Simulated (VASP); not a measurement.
# Sn3C2 (Im-3m) in VASP: single point with PBE

Aim: the single point of Sn3C2 with PBE.

All numbers are computed with VASP 6.6.1; they aren't measurements. Logs are shortened: lines on timing, memory, paths and dates and some standing lists are left out, and cuts for length are marked.

## Step 1: The cell of the first run

It takes space group Im-3m (No. 229, cubic). Conventional cell: a = 7.128 Å, b = 7.128 Å, c = 7.128 Å, α = 90.00°, β = 90.00°, γ = 90.00°. Within 3.4 Å of Sn (site symmetry 4mm) lie 4 C at 2.56 Å and 5 Sn at 2.71 to 3.12 Å. C (site symmetry -3m) has 6 Sn at 2.56 Å within 3.4 Å.

The cell was generated, and may not be a known phase.

## Step 2: Single point, PBE

File INCAR:

```
PREC = Accurate
ENCUT = 600
EDIFF = 1E-6
ISMEAR = 0
SIGMA = 0.2
LREAL = False
LASPH = True
NELM = 120
ALGO = Normal
ISIF = 2
LWAVE = False
LCHARG = False
GGA = PE
NBANDS = 61
GGA_COMPAT = False
```

File KPOINTS:

```
Automatic mesh
0
Gamma
  3 3 3
```

File POSCAR:

```
Sn3C2
1.0
   -3.5640104619      3.5640104619      3.5640104619
    3.5640104619     -3.5640104619      3.5640104619
    3.5640104619      3.5640104619     -3.5640104619
Sn C
6 4
Direct
    0.0000000000      0.3096987440      0.3096987440
    0.0000000000      0.6903012560      0.6903012560
    0.3096987440      0.0000000000      0.3096987440
    0.6903012560      0.0000000000      0.6903012560
    0.3096987440      0.3096987440      0.0000000000
    0.6903012560      0.6903012560      0.0000000000
    0.5000000000      0.5000000000      0.5000000000
    0.0000000000      0.0000000000      0.5000000000
    0.0000000000      0.5000000000      0.0000000000
    0.5000000000      0.0000000000      0.0000000000
```

Potentials or basis: VASP PAW PBE potentials, release 64 (Sn_d, C).

The run is started by

```
> cat potpaw_PBE.64/Sn_d/POTCAR potpaw_PBE.64/C/POTCAR > POTCAR
> mpirun -np 1 vasp_std > vasp.out
```

OUTCAR:

```text
PREC = Accurate
   ENCUT = 600
   EDIFF = 1E-6
   ISMEAR = 0
   LREAL = False
   LASPH = True
   NELM = 120
   ISIF = 2
   GGA = PE

 ion  position               nearest neighbor table
   1  0.000  0.310  0.310-   7 2.56   8 2.56   9 2.56  10 2.56   2 2.71   3 3.12   4 3.12   5 3.12
                             6 3.12
   2  0.000  0.690  0.690-   7 2.56   9 2.56  10 2.56   8 2.56   1 2.71   4 3.12   6 3.12   3 3.12
                             5 3.12
   3  0.310  0.000  0.310-   7 2.56   8 2.56  10 2.56   9 2.56   4 2.71   1 3.12   2 3.12   5 3.12
                             6 3.12
   4  0.690  0.000  0.690-   7 2.56   9 2.56  10 2.56   8 2.56   3 2.71   1 3.12   6 3.12   2 3.12
                             5 3.12
   5  0.310  0.310  0.000-   7 2.56   8 2.56  10 2.56   9 2.56   6 2.71   3 3.12   1 3.12   2 3.12
                             4 3.12
   6  0.690  0.690  0.000-   8 2.56   7 2.56  10 2.56   9 2.56   5 2.71   4 3.12   2 3.12   1 3.12
                             3 3.12
   7  0.500  0.500  0.500-   2 2.56   4 2.56   6 2.56   5 2.56   3 2.56   1 2.56
   8  0.000  0.000  0.500-   5 2.56   6 2.56   3 2.56   4 2.56   1 2.56   2 2.56
   9  0.000  0.500  0.000-   1 2.56   2 2.56   3 2.56   5 2.56   6 2.56   4 2.56
  10  0.500  0.000  0.000-   1 2.56   3 2.56   4 2.56   5 2.56   6 2.56   2 2.56

  LATTYP: Found a body centered cubic cell.
 ALAT       =     7.1280209238

  Lattice vectors:

 A1 = (  -3.5640104619,   3.5640104619,   3.5640104619)
 A2 = (   3.5640104619,  -3.5640104619,   3.5640104619)
 A3 = (   3.5640104619,   3.5640104619,  -3.5640104619)

Analysis of symmetry for initial positions (statically):
=====================================================================
 Subroutine PRICEL returns:
 Original cell was already a primitive cell.

 Routine SETGRP: Setting up the symmetry group for a
 body centered cubic supercell.

 Subroutine GETGRP returns: Found 48 space group operations
 (whereof 48 operations were pure point group operations)
 out of a pool of 48 trial point group operations.

The static configuration has the point symmetry O_h .

Analysis of symmetry for dynamics (positions and initial velocities):
=====================================================================
 Subroutine PRICEL returns:
 Original cell was already a primitive cell.

 Routine SETGRP: Setting up the symmetry group for a
 body centered cubic supercell.

 Subroutine GETGRP returns: Found 48 space group operations
[... 107 lines left out ...]
   TEBEG  =    0.0;   TEEND  =   0.0 temperature during run
   PSTRESS=    0.0 pullay stress
   NELECT =     100.0000    total number of electrons
   NUPDOWN=      -1.0000    fix difference up-down
   EMIN   =  10.00;   EMAX   =-10.00  energy-range for DOS
   EFERMI =   0.00;   METHOD = LEGACY
   ISMEAR =     0;   SIGMA  =   0.20  broadening in eV -4-tet -1-fermi 0-gaus
   EFERMI_NEDOS =   21; number of points for ismear=-14 and -15
   IALGO  =     38    algorithm
   IMIX   =      4    mixing-type and parameters
     AMIX     =   0.40;   BMIX     =  1.00
     AMIX_MAG =   1.60;   BMIX_MAG =  1.00
  volume/ion in A,a.u.               =      18.11       122.20
  Fermi-wavevector in a.u.,A,eV,Ry     =   1.343123  2.538135 24.544638  1.803980
  Thomas-Fermi vector in A             =   2.471222
   LORBIT       =      0    0 simple, 1 ext, 2 COOP (PROOUT), +10 PAW based schemes
   GGA     = PE    functional components
   LHFCALC =     F    Hartree Fock is set to
   AEXX    =    0.0000 exact exchange contribution
   IVDW    =     0    specifies the selected vdW correction
   LEPSILON=     F    determine dielectric tensor
   LRPA    =     F    only Hartree local field effects (RPA)
 non-spin polarized calculation
 Gauss-broadening in eV      SIGMA  =   0.20
  energy-cutoff  :      600.00
  volume of cell :      181.08
 maximum number of plane-waves:      6056
 NGX is ok and might be reduce to    50

 number of electron     100.0000000 magnetization

 number of electron      99.9999976 magnetization

 Free energy of the ion-electron system (eV)
  ---------------------------------------------------
  ext. energy  EPLUGINS =         0.00000000
  ---------------------------------------------------
  free energy    TOTEN  =       -45.46632191 eV

  energy without entropy =      -45.43137685  energy(sigma->0) =      -45.44884938

 E-fermi :   8.1195     XC(G=0): -10.8847

 val. band max:        8.0078109803   @ k =  -0.3333   0.3333   0.3333
 cond. band min:       8.7042680266   @ k =   0.3333   0.3333   0.0000
 fundamental gap:      0.6964570463
 Fermi energy:         8.1195039193

 k-point     1 :       0.0000    0.0000    0.0000
  band No.  band energies     occupation
      1     -13.6610      2.00000
      2     -13.4926      2.00000
      3     -13.4926      2.00000
      4     -13.4005      2.00000
      5     -13.4005      2.00000
      6     -13.4005      2.00000
[... 245 lines left out ...]
     60      11.9603      0.00000
     61      12.7759      0.00000

------------------------ aborting loop because EDIFF is reached ----------------------------------------

  FORCE on cell =-STRESS in cart. coord.  units (eV):
  Direction    XX          YY          ZZ          XY          YZ          ZX
  --------------------------------------------------------------------------------------
  -------------------------------------------------------------------------------------
  Total       -0.2634195     -0.2634195     -0.2634195     -0.0000000     -0.0000000     -0.0000000
  in kB       -2.3306740     -2.3306740     -2.3306740     -0.0000000     -0.0000000     -0.0000000
  external PRESSURE =      -2.3306740 kB  Pullay stress =       0.0000000 kB

 VOLUME and BASIS-vectors are now :
 -----------------------------------------------------------------------------
  energy-cutoff  :      600.00
  volume of cell :      181.08
      direct lattice vectors                 reciprocal lattice vectors
    -3.564010462  3.564010462  3.564010462     0.000000000  0.140291395  0.140291395
     3.564010462 -3.564010462  3.564010462     0.140291395  0.000000000  0.140291395
     3.564010462  3.564010462 -3.564010462     0.140291395  0.140291395  0.000000000

 POSITION                                       TOTAL-FORCE (eV/Angst)
 -----------------------------------------------------------------------------------
      2.20754      0.00000      0.00000         0.045424      0.000000     -0.000000
      4.92048      0.00000      0.00000        -0.045424      0.000000     -0.000000
      0.00000      2.20754      0.00000        -0.000000      0.045424     -0.000000
      0.00000      4.92048      0.00000        -0.000000     -0.045424     -0.000000
      0.00000      0.00000      2.20754        -0.000000     -0.000000      0.045424
      0.00000      0.00000      4.92048        -0.000000     -0.000000     -0.045424
      1.78201      1.78201      1.78201        -0.000000     -0.000000      0.000000
      1.78201      1.78201     -1.78201        -0.000000      0.000000      0.000000
      1.78201     -1.78201      1.78201        -0.000000     -0.000000     -0.000000
     -1.78201      1.78201      1.78201        -0.000000      0.000000      0.000000
 -----------------------------------------------------------------------------------
    total drift:                               -0.000000     -0.000000      0.000000

  FREE ENERGIE OF THE ION-ELECTRON SYSTEM (eV)
  ---------------------------------------------------
  free  energy   TOTEN  =       -45.4663219127 eV

  energy  without entropy=      -45.4313768480  energy(sigma->0) =      -45.44884938
```

stdout:

```text
POSCAR found type information on POSCAR SnC
 POSCAR found :  2 types and      10 ions
 scaLAPACK will be used
 LDA part: xc-table for (Slater+PW92), standard interpolation
 POSCAR, INCAR and KPOINTS ok, starting setup
 FFT: planning ... GRIDC
 FFT: planning ... GRID_SOFT
 FFT: planning ... GRID
 WAVECAR not read
 entering main loop
```

It took 2.4 min on 1 thread of Intel Xeon (Emerald Rapids), shared host; peak memory 0.34 GiB.

What came out:

* Free energy: -45.4663 eV
* Pressure: -0.2 GPa
* Largest force: 0.045 eV/Å
* Band gap on the k mesh: zero (bands 50 and 51 overlap by 0.99 eV)

Forces on the atoms (eV/Å):
```
Sn   0.045  0.000  0.000
Sn  -0.045  0.000  0.000
Sn   0.000  0.045  0.000
Sn   0.000 -0.045  0.000
Sn   0.000  0.000  0.045
Sn   0.000  0.000 -0.045
C    0.000  0.000  0.000
C    0.000  0.000  0.000
C    0.000  0.000  0.000
C    0.000  0.000  0.000
```

Levels at points of the mesh, in eV from the Fermi level:
| k point | band 47 | band 48 | band 49 | band 50 | band 51 | band 52 |
| --- | --- | --- | --- | --- | --- | --- |
| (0.00, 0.00, 0.00) | -1.94 | -0.27 | 0.59 | 0.59 | 2.16 | 2.16 |

Caveat: the k points lie up to 0.42 Å⁻¹ apart, too coarse for converged energies and pressures of a metal; spin-orbit coupling is left out, which moves the levels of the heavy elements.

The gap in the log of VASP goes by the Fermi energy; the results here count the filled bands.